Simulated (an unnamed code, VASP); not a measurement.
# One calculation of HfSn3S8, two programs

File INCAR:

```
SYSTEM = HfSn3S8
PREC     = Accurate       ! precision mode
ENCUT    = 500            ! plane-wave cutoff, eV
EDIFF    = 1E-6           ! SCF threshold, eV
ISMEAR   = -5             ! smearing method
SIGMA    = 0.05           ! smearing width, eV
LREAL    = .FALSE.        ! projectors in reciprocal space
LASPH    = .TRUE.         ! aspherical terms in the spheres
NELM     = 120            ! most SCF steps
ALGO     = Normal         ! electronic algorithm
ISIF     = 2              ! what is computed and relaxed
LWAVE    = .FALSE.        ! write WAVECAR
LCHARG   = .TRUE.         ! write CHGCAR
GGA      = PE             ! functional
LELF     = .TRUE.         ! ELF
LVHAR    = .TRUE.       
NBANDS   = 62             ! bands
GGA_COMPAT= .FALSE.
```

File KPOINTS:

```
Automatic mesh
0
G
  6 6 4
  0 0 0
```

POSCAR

```
HfSn3S8
1.0
    7.3967944453      0.0000000000      0.0000000000
   -3.6983972226      6.4058118962      0.0000000000
    0.0000000000      0.0000000000      6.9503556426
Hf Sn S
1 3 8
Direct
    0.0000000000      0.0000000000      0.0000000000
    0.5000000000      0.5000000000      0.0000000000
    0.5000000000      0.0000000000      0.0000000000
    0.0000000000      0.5000000000      0.0000000000
    0.6693012023      0.8346506011      0.2124579956
    0.6666666667      0.3333333333      0.2107949437
    0.1653493989      0.8346506011      0.2124579956
    0.1653493989      0.3306987977      0.2124579956
    0.8346506011      0.6693012023      0.7875420044
    0.8346506011      0.1653493989      0.7875420044
    0.3333333333      0.6666666667      0.7892050563
    0.3306987977      0.1653493989      0.7875420044
```

Input for the unnamed code:

```yaml
crystal:
  lattice:
    - [7.3967944453, 0.0, 0.0]
    - [-3.6983972226, 6.4058118962, 0.0]
    - [0.0, 0.0, 6.9503556426]
  atoms:
    - { symbol: Hf, position: [0.0, 0.0, 0.0] }
    - { symbol: Sn, position: [0.5, 0.5, 0.0] }
    - { symbol: Sn, position: [0.5, 0.0, 0.0] }
    - { symbol: Sn, position: [0.0, 0.5, 0.0] }
    - { symbol: S, position: [0.6693012023, 0.8346506011, 0.2124579956] }
    - { symbol: S, position: [0.6666666667, 0.3333333333, 0.2107949437] }
    - { symbol: S, position: [0.1653493989, 0.8346506011, 0.2124579956] }
    - { symbol: S, position: [0.1653493989, 0.3306987977, 0.2124579956] }
    - { symbol: S, position: [0.8346506011, 0.6693012023, 0.7875420044] }
    - { symbol: S, position: [0.8346506011, 0.1653493989, 0.7875420044] }
    - { symbol: S, position: [0.3333333333, 0.6666666667, 0.7892050563] }
    - { symbol: S, position: [0.3306987977, 0.1653493989, 0.7875420044] }
basis:
  ecutwfc: 420
kpoints:
  mp_grid: { grid: [6, 6, 4] }
hamiltonian:
  xc: pbe
scf:
  occupations: { method: tetrahedron }
output:
  forces: true
  eigenvalues: true
  stress: true
```

Alike in both runs: task single point; functional PBE; k mesh 6 × 6 × 4; occupations tetrahedron; no spin polarisation.

|  | VASP | unnamed code |
| --- | --- | --- |
| version | VASP 6.6.1 | unnamed code |
| potentials or method | VASP PAW PBE potentials, release 64 (Hf_pv, Sn_d, S) | scalar-relativistic, plane waves, PAW |
| plane-wave cutoff (eV) | 500 | 420 |
| valence electrons in the cell | 100 | 116 |

|  | VASP | unnamed code | unnamed code less VASP |
| --- | --- | --- | --- |
| gap on the k mesh at the Fermi level (eV) | 0.91 | 0.90 | -0.016 |
| pressure (GPa) | -0.2 | 0.0 | +0.21 |
| rms of the force components (eV/Å) | 0.016 | 0.000 | -0.0163 |

Atom by atom the forces differ by 0.016 eV/Å (rms over components). With one functional, cell and mesh, what is left measures potentials, basis and numerics. VASP's potentials hold 100 valence electrons a cell and the unnamed code's 116, so a difference there can come from the potentials and not from the codes. The unnamed code's warnings: band table not solved further, tetrahedron derivatives may miss energy slope.

Spin-orbit coupling is off throughout.

How long it took:

- unnamed code: 19 s of wall time on 1 thread of an Intel Xeon 6975P-C (Granite Rapids), started by `dft run input.yaml --threads 1 --pin off --max-ram 2560MiB --backend cpu --events-out ev --progress --plain --runs-dir out`.

Each run was timed once on a host shared with other jobs, which can slow it. A time includes anything else that the run computed. The unnamed code was a development build. These times show the scale of the cost.
